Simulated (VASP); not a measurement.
# Pd in VASP: a series of runs, part 2 of 2

VASP 6.6.1.

### Step 5. Single point, PBE (the cell strained at random)

INCAR reads:

```
SYSTEM = Pd
PREC = Accurate
ENCUT = 520
EDIFF = 1E-6
ISMEAR = 0
SIGMA = 0.1
LREAL = .False.
LASPH = .True.
NELM = 60
ALGO = Fast
ISIF = 2
LWAVE = .False.
LCHARG = .False.
GGA = PE
NBANDS = 11
```

KPOINTS reads:

```
regular mesh
0
Gamma
  16 16 16
  0 0 0
```

POSCAR reads:

```
Pd
1.0
    0.0028784520      1.9138399470      1.9020733020
    1.9161738270      0.0061847820      1.8987669720
    1.9173796650      1.9117394550      0.0049789440
Pd
1
Direct
    0.0000000000      0.0000000000      0.0000000000
```

Potentials or basis: VASP PAW PBE potentials, release 64 (Pd).

Launch:

```console
$ cat potpaw_PBE.64/Pd/POTCAR > POTCAR
$ mpirun -np 1 vasp_std > vasp.out
```

OUTCAR:

```text
SYSTEM = Pd
   PREC = Accurate
   ENCUT = 520
   EDIFF = 1E-6
   ISMEAR = 0
   LREAL = .False.
   LASPH = .True.
   NELM = 60
   ISIF = 2
   GGA = PE

 ion  position               nearest neighbor table
   1  0.000  0.000  0.000-

  LATTYP: Found a triclinic cell.
 ALAT       =     4.6712208841
 B/A-ratio  =     0.5751289030
 C/A-ratio  =     0.8200591832
 COS(alpha) =     0.0008973030
 COS(beta)  =     0.4114191075
 COS(gamma) =     0.8648464667

  Lattice vectors:

[... 518 lines left out ...]
     11      37.5749      0.00000

 [... further k-points ...]

------------------------ aborting loop because EDIFF is reached ----------------------------------------

  FORCE on cell =-STRESS in cart. coord.  units (eV):
  Direction    XX          YY          ZZ          XY          YZ          ZX
  --------------------------------------------------------------------------------------
  -------------------------------------------------------------------------------------
  Total        1.8317627      1.8527932      1.8897132     -0.0175857     -0.0392307     -0.0077236
  in kB      211.3791921    213.8060469    218.0664796     -2.0293307     -4.5270938     -0.8912731
  external PRESSURE =     214.4172395 kB  Pullay stress =       0.0000000 kB

 VOLUME and BASIS-vectors are now :
 -----------------------------------------------------------------------------
  energy-cutoff  :      520.00
  volume of cell :       13.88
      direct lattice vectors                 reciprocal lattice vectors
     0.002878452  1.913839947  1.902073302    -0.261444272  0.261530681  0.262989176
     1.916173827  0.006184782  1.898766972     0.261215430 -0.262673405  0.263903057
     1.917379665  1.911739455  0.004978944     0.260886456  0.262115589 -0.264131899

 POSITION                                       TOTAL-FORCE (eV/Angst)
 -----------------------------------------------------------------------------------
      0.00000      0.00000      0.00000         0.000000      0.000000     -0.000000
 -----------------------------------------------------------------------------------
    total drift:                                0.000000      0.000000      0.000000

  FREE ENERGIE OF THE ION-ELECTRON SYSTEM (eV)
  ---------------------------------------------------
  free  energy   TOTEN  =        -5.1365693088 eV

  energy  without entropy=       -5.1262522136  energy(sigma->0) =       -5.13141076
```

stdout:

```text
POSCAR found type information on POSCAR Pd
 POSCAR found :  1 types and       1 ions
 scaLAPACK will be used
 LDA part: xc-table for (Slater+PW92), standard interpolation
 POSCAR, INCAR and KPOINTS ok, starting setup
 FFT: planning ... GRIDC
 FFT: planning ... GRID_SOFT
 FFT: planning ... GRID
 WAVECAR not read
 entering main loop
WARNING in EDDRMM: call to ZHEGV failed, returncode =   6  3     10
WARNING in EDDRMM: call to ZHEGV failed, returncode =   8  4     11
```

Wall time 98 s (1 thread of Intel Xeon 6975P-C (Granite Rapids), shared host); peak memory 0.4 GiB.

What came out:

```yaml
Free_energy: -5.1366 eV
Pressure: 21.4 GPa
Band_gap_on_the_k_mesh: zero (bands 5 and 6 overlap by 1.76 eV)
```

Levels at points of the mesh, in eV from the Fermi level:
```tsv
k point	band 1	band 2	band 3	band 4	band 5	band 6	band 7	band 8	band 9	band 10
(0.00, 0.00, 0.00)	-7.65	-3.19	-3.16	-3.09	-1.41	-1.33	17.17	22.17	22.26	22.47
(0.50, 0.00, 0.00)	-5.81	-3.27	-3.14	-0.05	-0.03	0.85	7.80	16.55	21.56	21.81
(0.00, 0.50, 0.00)	-5.81	-3.25	-3.17	-0.06	-0.01	0.88	7.85	16.52	21.54	21.71
(0.50, 0.50, 0.00)	-5.96	-5.64	-0.07	0.31	0.33	3.43	11.54	13.37	13.46	22.36
(0.00, 0.00, 0.50)	-5.81	-3.22	-3.19	-0.07	-0.01	0.87	7.83	16.53	21.60	21.69
(0.50, 0.00, 0.50)	-5.96	-5.64	-0.07	0.28	0.35	3.30	11.37	13.50	13.58	22.47
(0.00, 0.50, 0.50)	-5.96	-5.64	-0.07	0.29	0.33	3.24	11.29	13.50	13.68	22.49
(0.50, 0.50, 0.50)	-5.81	-3.25	-3.16	-0.06	-0.03	0.82	7.75	16.58	21.63	21.83
```

Caveat: the cell differs from its parent crystal (the cell strained at random); the cell stands under pressure.

### Step 6. Single point, PBE (the cell strained at random)

INCAR reads:

```
ALGO = Fast
EDIFF = 1E-6
ENCUT = 520
GGA = PE
ISIF = 2
ISMEAR = 0
LASPH = True
LCHARG = True
LELF = True
LREAL = False
LVHAR = True
LWAVE = False
NBANDS = 11
NELM = 60
PREC = Accurate
SIGMA = 0.1
```

KPOINTS reads:

```
k-points
0
Gamma
  16 16 16
```

POSCAR reads:

```
Pd
1.0
   -0.0051345360      1.9959536250      2.0091983940
    2.0285307000     -0.0019254510      2.0059893090
    2.0324593980      1.9966732380     -0.0058541490
Pd
1
Direct
    0.0000000000      0.0000000000      0.0000000000
```

Potentials or basis: VASP PAW PBE potentials, release 64 (Pd).

Launch:

```console
$ cat potpaw_PBE.64/Pd/POTCAR > POTCAR
$ mpirun -np 1 vasp_std > vasp.out
```

OUTCAR:

```text
EDIFF = 1E-6
   ENCUT = 520
   GGA = PE
   ISIF = 2
   ISMEAR = 0
   LASPH = True
   LREAL = False
   NELM = 60
   PREC = Accurate

 ion  position               nearest neighbor table
   1  0.000  0.000  0.000-

  LATTYP: Found a triclinic cell.
 ALAT       =     4.9173344285
 B/A-ratio  =     0.5767004594
 C/A-ratio  =     1.7492527825
 COS(alpha) =     0.0004302195
 COS(beta)  =     0.4846018121
 COS(gamma) =     0.8642868114

  Lattice vectors:

 A1 = (  -2.0363880960,  -3.9952719270,   2.0176976070)
 A2 = (  -0.0039286980,  -1.9985986890,   2.0118434580)
 A3 = (  -8.1271147320,  -1.9935419490,  -1.9910719260)

Analysis of symmetry for initial positions (statically):
=====================================================================
 Subroutine PRICEL returns:
 Original cell was already a primitive cell.

 Routine SETGRP: Setting up the symmetry group for a
 triclinic supercell.

 Subroutine GETGRP returns: Found  2 space group operations
 (whereof  2 operations were pure point group operations)
 out of a pool of  2 trial point group operations.

[... 169 lines left out ...]
 k-point     1 :       0.0000    0.0000    0.0000
  band No.  band energies     occupation
      1       1.7807      2.00000
      2       5.6775      2.00000
      3       5.7759      2.00000
      4       5.8264      2.00000
      5       7.0570      2.00000
      6       7.1843      2.00000
      7      25.2587      0.00000
      8      29.2530      0.00000
      9      29.5036      0.00000
     10      29.6201      0.00000
     11      34.2858      0.00000
[... 309 lines left out ...]
 k-point    24 :      -0.1250    0.0625    0.0000
  band No.  band energies     occupation
      1       2.5589      2.00000
      2       5.5060      2.00000
      3       5.9835      2.00000
      4       6.0162      2.00000
      5       6.9070      2.00000
      6       7.2190      2.00000
      7      25.2547      0.00000
      8      26.3218      0.00000
      9      29.0792      0.00000
     10      30.8418      0.00000
     11      32.7187      0.00000

 [... further k-points ...]

------------------------ aborting loop because EDIFF is reached ----------------------------------------

  FORCE on cell =-STRESS in cart. coord.  units (eV):
  Direction    XX          YY          ZZ          XY          YZ          ZX
  --------------------------------------------------------------------------------------
  -------------------------------------------------------------------------------------
  Total       -0.9583111     -0.8923194     -0.9130006      0.0026742      0.0067598      0.0186277
  in kB      -94.0355562    -87.5600370    -89.5894040      0.2624083      0.6633107      1.8278648
  external PRESSURE =     -90.3949991 kB  Pullay stress =       0.0000000 kB

 VOLUME and BASIS-vectors are now :
 -----------------------------------------------------------------------------
  energy-cutoff  :      520.00
  volume of cell :       16.33
      direct lattice vectors                 reciprocal lattice vectors
    -0.005134536  1.995953625  2.009198394    -0.245306693  0.250431312  0.248303592
     2.028530700 -0.001925451  2.005989309     0.246415445 -0.250101625  0.249082656
     2.032459398  1.996673238 -0.005854149     0.245455909  0.250250840 -0.247973904

 POSITION                                       TOTAL-FORCE (eV/Angst)
 -----------------------------------------------------------------------------------
      0.00000      0.00000      0.00000        -0.000000      0.000000      0.000000
 -----------------------------------------------------------------------------------
    total drift:                               -0.000000      0.000000      0.000000

  FREE ENERGIE OF THE ION-ELECTRON SYSTEM (eV)
  ---------------------------------------------------
  free  energy   TOTEN  =        -5.1922739526 eV

  energy  without entropy=       -5.1789809012  energy(sigma->0) =       -5.18562743
```

OSZICAR:

```text
N       E                     dE             d eps       ncg     rms          rms(c)
DAV:   1     0.425135344650E+02    0.42514E+02   -0.51035E+03 45379   0.842E+02
DAV:   2    -0.483817345801E+01   -0.47352E+02   -0.45739E+02 51101   0.179E+02
DAV:   3    -0.543541792953E+01   -0.59724E+00   -0.59383E+00 53770   0.214E+01
DAV:   4    -0.543855831254E+01   -0.31404E-02   -0.31399E-02 53678   0.166E+00
DAV:   5    -0.543859926197E+01   -0.40949E-04   -0.40949E-04 58741   0.167E-01    0.581E+00
RMM:   6    -0.519949156424E+01    0.23911E+00   -0.38742E-01 46406   0.570E+00    0.282E+00
RMM:   7    -0.519460450612E+01    0.48871E-02   -0.51723E-03 51586   0.815E-01    0.160E+00
RMM:   8    -0.519226106923E+01    0.23434E-02   -0.54844E-04 51934   0.212E-01    0.270E-02
RMM:   9    -0.519227101660E+01   -0.99474E-05   -0.64766E-05 58027   0.617E-02    0.106E-02
RMM:  10    -0.519227350479E+01   -0.24882E-05   -0.99696E-06 56858   0.231E-02    0.445E-03
RMM:  11    -0.519227395264E+01   -0.44786E-06   -0.34453E-06 52235   0.123E-02
   1 F= -.51922740E+01 E0= -.51856274E+01  d E =-.132931E-01
```

stdout:

```text
POSCAR found type information on POSCAR Pd
 POSCAR found :  1 types and       1 ions
 scaLAPACK will be used
 LDA part: xc-table for (Slater+PW92), standard interpolation
 POSCAR, INCAR and KPOINTS ok, starting setup
 FFT: planning ... GRIDC
 FFT: planning ... GRID_SOFT
 FFT: planning ... GRID
 WAVECAR not read
 entering main loop
WARNING in EDDRMM: call to ZHEGV failed, returncode =   8  4     11
```

It took 98 s on 1 thread of Intel Xeon 6975P-C (Granite Rapids), shared host; peak memory 0.46 GiB.

Results:

- Free energy: -5.1923 eV
- Pressure: -9.0 GPa
- Band gap on the k mesh: zero (bands 5 and 6 overlap by 1.35 eV)

Caveat: the cell differs from its parent crystal (the cell strained at random); the cell stands under tension.

### Step 7. Overview

| cell | k mesh | gap on the mesh (eV) | pressure (GPa) |
| --- | --- | --- | --- |
| a = 2.784 Å, angles 60.0°, 1 atom | 18 × 18 × 18 | none | 0.4 |
| a = 2.832 Å, angles 60.0°, 1 atom | 18 × 18 × 18 | none | -7.3 |
| a = 2.855 Å, angles 60.0°, 1 atom | 18 × 18 × 18 | none | -10.0 |
| a = 2.698, b = 2.698, c = 2.708 Å, angles 59.6, 59.8, 60.1°, 1 atom | 16 × 16 × 16 | none | 21.4 |
| a = 2.832, b = 2.853, c = 2.849 Å, angles 59.6, 60.6, 60.2°, 1 atom | 16 × 16 × 16 | none | -9.0 |

Alike in all rows: task single point; level PBE; potentials or basis VASP PAW PBE potentials, release 64 (Pd); no spin polarisation; cutoff (eV) 520; smearing gaussian 0.1 eV.

Caveats: the cell stands under tension (at least some runs); the cell stands under pressure (at least some runs).

Absolute energies hang on the potentials; compare differences alone.
